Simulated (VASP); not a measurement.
Here is a VASP 6.6.1 calculation.

Contents of INCAR:

```
SYSTEM = MnS
PREC     = Accurate       ! precision mode
ENCUT    = 520            ! plane-wave cutoff, eV
EDIFF    = 1E-7           ! SCF threshold, eV
ISMEAR   = -1             ! smearing method
SIGMA    = 0.03           ! smearing width, eV
LREAL    = .False.        ! projectors in reciprocal space
LASPH    = .True.         ! aspherical terms in the spheres
NELM     = 150            ! most SCF steps
ALGO     = Normal         ! electronic algorithm
ISIF     = 2              ! what is computed and relaxed
LWAVE    = .False.        ! write WAVECAR
LCHARG   = .False.        ! write CHGCAR
ISPIN    = 2              ! spin polarisation
MAGMOM   = 0 0 4.5 4.5    ! initial moments
LORBIT   = 11             ! projections on sites
LMAXMIX  = 4              ! l up to which the mixer works
LDAU     = .True.         ! DFT+U
LDAUTYPE = 2            
LDAUL    = -1 2           ! shell
LDAUU    = 0 3.9          ! U, eV
LDAUJ    = 0 0          
LDAUPRINT= 1            
GGA      = PE             ! functional
ISYM     = 0            
NBANDS   = 31             ! bands
```

File KPOINTS:

```
regular mesh
0
Gamma
  4 7 6
  0 0 0
```

Contents of POSCAR:

```
MnS
1.0
   -2.6045000000     -5.2090000000     -2.6045000000
   -2.6045000000      0.0000000000     -2.6045000000
    2.6045000000      0.0000000000     -2.6045000000
S Mn
2 2
Direct
    0.0000000000      0.5000000000      0.5000000000
    0.5000000000      0.5000000000      0.0000000000
    0.0000000000      0.0000000000      0.0000000000
    0.5000000000      0.0000000000      0.5000000000
```

Potentials or basis: VASP PAW PBE potentials, release 64 (S, Mn_pv).

Launch:

```bash
$ cat potpaw_PBE.64/S/POTCAR potpaw_PBE.64/Mn_pv/POTCAR > POTCAR
$ mpirun -np 1 vasp_std > vasp.out
```

(1) Estimate the net moment.

(2) What does it give for the pressure?

(3) Estimate the band gap on the k mesh.

Results:

(1) 10.00 μB per cell.

(2) 4.2 GPa.

(3) 0.53 eV.

Caveat: the cell stands under pressure; the run started ferromagnetic, and an antiferromagnetic order may lie lower in energy.

Timing: the PBE+U single point behind this (4 atoms in its input) took 2.8 min of wall time on one MPI rank of AMD EPYC 9R45 (Zen 5). The host was shared with other jobs, which can slow a run.
